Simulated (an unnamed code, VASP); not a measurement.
NiO, level by level in two programs

```
Ni O
1.0
     0.00000    2.12681    2.12681
     2.12681    0.00000    2.12681
     2.12681    2.12681    0.00000
Ni O
1 1
Direct
  0.00000 0.00000 0.00000
  0.50000 0.50000 0.50000
```

Single points on this cell with VASP 6.6.1 and the unnamed code. Each row is one pair of runs. Alike in all rows: spin: collinear, typed start; smearing: fermi-dirac, width 0.05 eV.

```tsv
level	k mesh	VASP's potentials, cutoff	unnamed code's potentials, cutoff	gap on the k mesh at the Fermi level (eV), VASP	gap on the k mesh at the Fermi level (eV), the unnamed code	least direct gap on the mesh (eV), VASP	least direct gap on the mesh (eV), the unnamed code	pressure (GPa), VASP	pressure (GPa), the unnamed code
r2SCAN0	6 × 6 × 6	VASP PAW PBE potentials, release 64 (Ni, O), 520 eV	unnamed-code PAW, 500 eV	4.64	4.56	5.82	5.82	-11.0	-11.5
PBEsol-based screened hybrid	6 × 6 × 6	VASP PAW PBE potentials, release 64 (Ni, O), 520 eV	unnamed-code PAW, 420 eV	?	2.98	?	3.89	?	-14.7
r2SCAN+D4	11 × 11 × 11	VASP PAW PBE potentials, release 64 (Ni_sv_GW, O), 770 eV	unnamed-code PAW, 500 eV	1.04	1.00	1.88	1.84	-10.5	-10.5
```

Problem. Fill in what VASP gave in row 2.

Solution. gap on the k mesh at the Fermi level (eV): 2.91; least direct gap on the mesh (eV): 3.81; pressure (GPa): -14.5.

VASP's potentials hold 16 valence electrons a cell and the unnamed code's 24 in some rows, so a difference there can come from the potentials and not from the codes.

The k mesh is coarse in some rows, so the values compare programs but aren't converged. Noted on the unnamed code's runs: the magnetic or orbital state may not be the lowest; odd divisions of the mesh miss points on the zone boundary, where band edges often lie, so the gap on the mesh can be too wide.

Wall times: r2SCAN+D4 single point in the unnamed code, 6.5 s on 2 threads; r2SCAN0 single point in the unnamed code, 29 s on 2 threads. Between them, the runs used 1 to 2 threads of various AMD EPYC, Arm Neoverse and Intel Xeon processors. The hosts were shared, so the times are rough. The unnamed code was a development build.
